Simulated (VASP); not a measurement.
# GaSb in VASP: further runs, part 2 of 2

VASP 6.6.1. The steps go on from the part before.

### 3 Single point, PBE+D3(BJ) (layers slid over each other, then relaxed in part)

The input, INCAR:

```
SYSTEM = GaSb
PREC = Accurate ; ENCUT = 400
EDIFF = 1E-6 ; ISMEAR = 0
SIGMA = 0.05 ; LREAL = .False.
LASPH = .True. ; NELM = 120
ALGO = Normal ; ISIF = 2
LWAVE = .False. ; LCHARG = .False.
LDIPOL = .True. ; IDIPOL = 3
DIPOL = 0.5 0.5 0.346 ; GGA = PE
IVDW = 12 ; NBANDS = 26
GGA_COMPAT = .False. ; NELMDL = -8
```

The input, KPOINTS:

```
regular mesh
0
Gamma
  6 6 1
  0 0 0
```

The input, POSCAR:

```
GaSb
1.0
    4.3491655765      0.0000000000      0.0000000000
   -2.1745827882      3.7664878745      0.0000000000
    0.0000000000      0.0000000000     18.9102903910
Ga Sb
2 2
Direct
    0.3333333333      0.6666666666      0.2915779763
    0.0000000000      1.5000000000      0.4573467914
    0.6666666667      0.3333333333      0.2379656741
    0.3333333333      1.1666666666      0.3971451920
```

Potentials or basis: VASP PAW PBE potentials, release 64 (Ga_d, Sb).

Command:

```sh
> cat potpaw_PBE.64/Ga_d/POTCAR potpaw_PBE.64/Sb/POTCAR > POTCAR
> mpirun -np 1 vasp_std > vasp.out
```

OUTCAR:

```text
SYSTEM = GaSb
   PREC = Accurate
   ENCUT = 400
   EDIFF = 1E-6
   ISMEAR = 0
   LREAL = .False.
   LASPH = .True.
   NELM = 120
   ISIF = 2
   GGA = PE
   IVDW = 12
   NELMDL = -8
 IVDW          = 12

 ion  position               nearest neighbor table
   1  0.333  0.667  0.292-   3 2.71   3 2.71   3 2.71   4 2.95   4 2.95
   2  0.000  0.500  0.457-   4 2.76   4 2.76   4 2.76
   3  0.667  0.333  0.238-   1 2.71   1 2.71   1 2.71   4 3.26
   4  0.333  0.167  0.397-   2 2.76   2 2.76   2 2.76   1 2.95   1 2.95   3 3.26

  LATTYP: Found a hexagonal cell.
 ALAT       =     4.3491655765
 C/A-ratio  =     4.3480272384

  Lattice vectors:

 A1 = (   4.3491655765,   0.0000000000,   0.0000000000)
 A2 = (  -2.1745827882,   3.7664878745,   0.0000000000)
 A3 = (   0.0000000000,   0.0000000000,  18.9102903910)

Analysis of symmetry for initial positions (statically):
=====================================================================
 Subroutine PRICEL returns:
 Original cell was already a primitive cell.

 Routine SETGRP: Setting up the symmetry group for a
 hexagonal supercell.

 Subroutine GETGRP returns: Found  2 space group operations
 (whereof  2 operations were pure point group operations)
 out of a pool of 24 trial point group operations.

The static configuration has the point symmetry C_1h.

Analysis of symmetry for dynamics (positions and initial velocities):
=====================================================================
 Subroutine PRICEL returns:
 Original cell was already a primitive cell.

 Routine SETGRP: Setting up the symmetry group for a
 hexagonal supercell.

 Subroutine GETGRP returns: Found  2 space group operations
 (whereof  2 operations were pure point group operations)
 out of a pool of 24 trial point group operations.
[... 114 lines left out ...]
  volume/ion in A,a.u.               =      77.44       522.61
  Fermi-wavevector in a.u.,A,eV,Ry     =   0.798906  1.509713  8.683919  0.638250
  Thomas-Fermi vector in A             =   1.905907
   LORBIT       =      0    0 simple, 1 ext, 2 COOP (PROOUT), +10 PAW based schemes
   GGA     = PE    functional components
   LHFCALC =     F    Hartree Fock is set to
   AEXX    =    0.0000 exact exchange contribution
   IVDW    =    12    specifies the selected vdW correction
   LEPSILON=     F    determine dielectric tensor
   LRPA    =     F    only Hartree local field effects (RPA)
 non-spin polarized calculation
 Gauss-broadening in eV      SIGMA  =   0.05
  energy-cutoff  :      400.00
  volume of cell :      309.77
 maximum number of plane-waves:      5661
   NGX = 15   NGY = 15   NGZ = 61

 dipolmoment           0.000000      0.000000      0.012333 electrons x Angstroem

 number of electron      36.0000022 magnetization

 dipolmoment           0.000000      0.000000     -0.011138 electrons x Angstroem

 Free energy of the ion-electron system (eV)
  ---------------------------------------------------
  ext. energy  EPLUGINS =         0.00000000
  ---------------------------------------------------
  free energy    TOTEN  =       -13.19462731 eV

  energy without entropy =      -13.19462669  energy(sigma->0) =      -13.19462700

 E-fermi :  -0.9126     XC(G=0):  -4.0485

 val. band max:       -1.0583675688   @ k =   0.1667  -0.0000   0.0000
 cond. band min:      -0.7725498560   @ k =   0.0000   0.0000   0.0000
 fundamental gap:      0.2858177127
 Fermi energy:        -0.9125869372

 k-point     1 :       0.0000    0.0000    0.0000
  band No.  band energies     occupation
      1     -15.8681      2.00000
      2     -15.8676      2.00000
      3     -15.8492      2.00000
      4     -15.8264      2.00000
      5     -15.8167      2.00000
      6     -15.6437      2.00000
[... 366 lines left out ...]
     25       4.7964      0.00000
     26       5.0192      0.00000

------------------------ aborting loop because EDIFF is reached ----------------------------------------

 vacuum level on the upper side and lower side of the slab       (xc-potential included)        -0.178        -0.076

 Edisp (eV)   -0.95255

 E8    (eV) :    -0.4680

  FORCE on cell =-STRESS in cart. coord.  units (eV):
  Direction    XX          YY          ZZ          XY          YZ          ZX
  --------------------------------------------------------------------------------------
  -------------------------------------------------------------------------------------
  Total      -0.63957    -0.62772    -0.07385    -0.01026     0.35420     0.61349
  in kB      -3.30794    -3.24666    -0.38196    -0.05306     1.83197     3.17308
  external pressure =       -2.31 kB  Pullay stress =        0.00 kB

 VOLUME and BASIS-vectors are now :
 -----------------------------------------------------------------------------
  energy-cutoff  :      400.00
  volume of cell :      309.77
      direct lattice vectors                 reciprocal lattice vectors
     4.349165576  0.000000000  0.000000000     0.229929163  0.132749664  0.000000000
    -2.174582788  3.766487875  0.000000000     0.000000000  0.265499328  0.000000000
     0.000000000  0.000000000 18.910290391     0.000000000  0.000000000  0.052881261

 POSITION                                       TOTAL-FORCE (eV/Angst)
 -----------------------------------------------------------------------------------
      0.00000      2.51099      5.51382        -0.349569     -0.201824      0.005537
     -1.08729      1.88324      8.64856         0.110230      0.063641      0.013301
      2.17458      1.25550      4.50000         0.069554      0.040157     -0.017968
      1.08729      0.62775      7.51013         0.169784      0.098025     -0.000870
 -----------------------------------------------------------------------------------
    total drift:                                0.000067      0.000039      0.001341

  FREE ENERGIE OF THE ION-ELECTRON SYSTEM (eV)
  ---------------------------------------------------
  free  energy   TOTEN  =       -14.1471786242 eV

  energy  without entropy=      -14.1471779983  energy(sigma->0) =      -14.14717831

 vacuum level on the upper side and lower side of the slab         3.250         3.350
```

OSZICAR:

```text
N       E                     dE             d eps       ncg     rms          rms(c)
DAV:   1     0.186836319981E+03    0.18684E+03   -0.13600E+04   748   0.103E+03
DAV:   2     0.334317316357E+01   -0.18349E+03   -0.17871E+03   818   0.242E+02
DAV:   3    -0.127683380500E+02   -0.16112E+02   -0.15941E+02   872   0.819E+01
[... 16 lines left out ...]
DAV:  20    -0.131945799927E+02   -0.74581E-04   -0.50522E-06   694   0.684E-03    0.221E-03
DAV:  21    -0.131946093224E+02   -0.29330E-04   -0.12810E-06   602   0.418E-03    0.769E-04
DAV:  22    -0.131946238659E+02   -0.14543E-04   -0.90362E-07   620   0.313E-03    0.504E-04
DAV:  23    -0.131946268971E+02   -0.30312E-05   -0.17174E-07   574   0.137E-03    0.180E-04
DAV:  24    -0.131946273113E+02   -0.41424E-06   -0.17214E-08   604   0.625E-04
   1 F= -.14147179E+02 E0= -.14147178E+02  d E =-.625900E-06
```

stdout:

```text
POSCAR found type information on POSCAR GaSb
 POSCAR found :  2 types and       4 ions
 scaLAPACK will be used
 LDA part: xc-table for (Slater+PW92), standard interpolation
 POSCAR, INCAR and KPOINTS ok, starting setup
 FFT: planning ... GRIDC
 FFT: planning ... GRID_SOFT
 FFT: planning ... GRID
 WAVECAR not read
 entering main loop
```

Wall time 99 s (1 thread of Intel Xeon 8481C, shared host); peak memory 0.32 GiB.

What came out:

| Quantity | Value |
| --- | --- |
| Free energy | -14.1472 eV |
| Largest force | 0.404 eV/Å |
| Band gap on the k mesh | zero (bands 18 and 19 overlap by 0.41 eV) |
| Dispersion energy per atom | -0.238 eV |

Forces on the atoms (eV/Å):
```
Ga  -0.350 -0.202  0.006
Ga   0.110  0.064  0.013
Sb   0.070  0.040 -0.018
Sb   0.170  0.098 -0.001
```

Levels at points of the mesh, in eV from the Fermi level:
```csv
k point,band 14,band 15,band 16,band 17,band 18,band 19,band 20,band 21,band 22,band 23
"(0.00, 0.00, 0.00)",-2.24,-1.36,-0.84,-0.27,0.14,0.66,1.09,1.90,2.91,3.13
"(0.50, 0.00, 0.00)",-5.91,-2.60,-2.18,-1.64,-0.89,-0.27,0.95,2.08,3.43,4.07
"(0.00, 0.50, 0.00)",-5.36,-3.17,-1.98,-1.68,-0.70,0.21,1.19,1.97,3.29,4.44
```

Caveat: the cell differs from its parent crystal (layers slid over each other, then relaxed in part); spin-orbit coupling is left out, which moves the levels of the heavy elements.

### 4 Single point, PBE+D3(BJ) (layers slid over each other, then relaxed in part)

The input, INCAR:

```
ALGO     = Normal         # electronic algorithm
DIPOL    = 0.5 0.5 0.352
EDIFF    = 1E-6           # SCF threshold, eV
ENCUT    = 400            # plane-wave cutoff, eV
GGA      = PE             # functional
GGA_COMPAT= False        
IDIPOL   = 3            
ISIF     = 2              # what is computed and relaxed
ISMEAR   = 0              # smearing method
IVDW     = 12             # dispersion correction
LASPH    = True           # aspherical terms in the spheres
LCHARG   = False          # write CHGCAR
LDIPOL   = True         
LREAL    = False          # projectors in reciprocal space
LWAVE    = False          # write WAVECAR
NBANDS   = 26             # bands
NELM     = 120            # most SCF steps
NELMDL   = -8           
PREC     = Accurate       # precision mode
SIGMA    = 0.05           # smearing width, eV
```

The input, KPOINTS:

```
k-points
0
Gamma
  6 6 1
```

The input, POSCAR:

```
GaSb
1.0
    4.3491655765      0.0000000000      0.0000000000
   -2.1745827882      3.7664878745      0.0000000000
    0.0000000000      0.0000000000     18.9102903910
Ga Sb
2 2
Direct
    0.3333333333      0.6666666666      0.2824807016
    0.3333333333      1.1666666666      0.4651361560
    0.6666666667      0.3333333334      0.2379656741
    0.6666666667      0.8333333333      0.4226126593
```

Command:

```sh
> cat potpaw_PBE.64/Ga_d/POTCAR potpaw_PBE.64/Sb/POTCAR > POTCAR
> mpirun -np 1 vasp_std > vasp.out
```

It took 96 s on 1 thread of Intel Xeon (Emerald Rapids), shared host; peak memory 0.32 GiB.

It converged, with:

```
Free energy                : -14.2213 eV
Largest force              : 0.419 eV/Å
Band gap on the k mesh     : 0.31 eV (least direct gap 0.37 eV)
Dispersion energy per atom : -0.226 eV
```

Forces in eV/Å, atoms in the order of the input:
```
Ga   0.017  0.010  0.015
Ga   0.138  0.080  0.019
Sb   0.208  0.120 -0.018
Sb  -0.363 -0.210 -0.015
```

Levels at points of the mesh, in eV from the valence-band top:
```csv
k point,band 14,band 15,band 16,band 17,band 18,band 19,band 20,band 21,band 22,band 23
"(0.00, 0.00, 0.00)",-2.05,-0.93,-0.86,-0.12,0.00,0.37,0.83,1.89,3.14,3.21
"(0.50, 0.00, 0.00)",-5.83,-2.64,-2.27,-1.30,-0.54,0.44,1.11,1.69,2.53,4.88
"(0.00, 0.50, 0.00)",-5.89,-2.27,-2.00,-1.41,-1.30,0.42,1.37,1.53,3.23,4.69
```

Caveat: the cell differs from its parent crystal (layers slid over each other, then relaxed in part); semilocal functionals underestimate gaps, and a narrow one can read as zero; spin-orbit coupling is left out, which moves the levels of the heavy elements.

### 5 The runs side by side

| cell | gap on the mesh (eV) | largest force (eV/Å) |
| --- | --- | --- |
| as given, atomic positions A | 0.31 | 0.37 |
| as given, atomic positions B | none | 0.40 |
| as given, atomic positions C | 0.31 | 0.42 |

Alike in all rows: task single point; level PBE+D3(BJ); potentials or basis VASP PAW PBE potentials, release 64 (Ga_d, Sb); no spin polarisation; k mesh 6 × 6 × 1; cutoff (eV) 400; smearing gaussian 0.05 eV.

Caveats: spin-orbit coupling is left out, which moves the levels of the heavy elements; semilocal functionals underestimate gaps, and a narrow one can read as zero (at least some runs).

Total energies depend on the potentials used, so only differences within one code and one set of settings carry meaning.

The gap in the log of VASP goes by the Fermi energy; the results here count the filled bands.